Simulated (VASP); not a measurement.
CsCl, 2 atoms in the cell. It takes space group Fm-3m (No. 225, cubic). Conventional cell: a = 7.066 Å, b = 7.066 Å, c = 7.066 Å, α = 90.00°, β = 90.00°, γ = 90.00°. Cs (site symmetry m-3m) has 6 Cl at 3.53 Å within 4.6 Å. Cl (site symmetry m-3m) has 6 Cs at 3.53 Å within 4.6 Å. 

| Item | Value |
| --- | --- |
| Program | VASP 6.6.1 |
| Task | electric field gradients |
| Functional | LDA |
| Potentials or basis | VASP PAW LDA potentials, release 64 (Cs_sv, Cl) |
| Cutoff | 400 eV |
| k mesh | 6 × 6 × 6 |
| Occupations | fermi-dirac, width 0.02 eV |
| Spin | no spin polarisation |
| Dipole correction | no |
| Further INCAR settings | ALGO = Normal; EDIFF = 1e-08; NBANDS = 15 |

Potentials or basis: VASP PAW LDA potentials, release 64 (Cs_sv, Cl).

Command:

```console
$ cat potpaw_LDA.64/Cs_sv/POTCAR potpaw_LDA.64/Cl/POTCAR > POTCAR
$ mpirun -np 1 vasp_std > vasp.out
```

Hardware: 1 thread of Intel(R) Xeon(R) Platinum 8259CL CPU @ 2.50GHz (Skylake/Cascade Lake), on a shared host.

Question: How long does it take, and how much memory?

Answer: It took 15 s on 1 thread of Intel(R) Xeon(R) Platinum 8259CL CPU @ 2.50GHz (Skylake/Cascade Lake), with other jobs on the host, peak memory 0.17 GiB. Counts: scf iterations 15, k points 16.
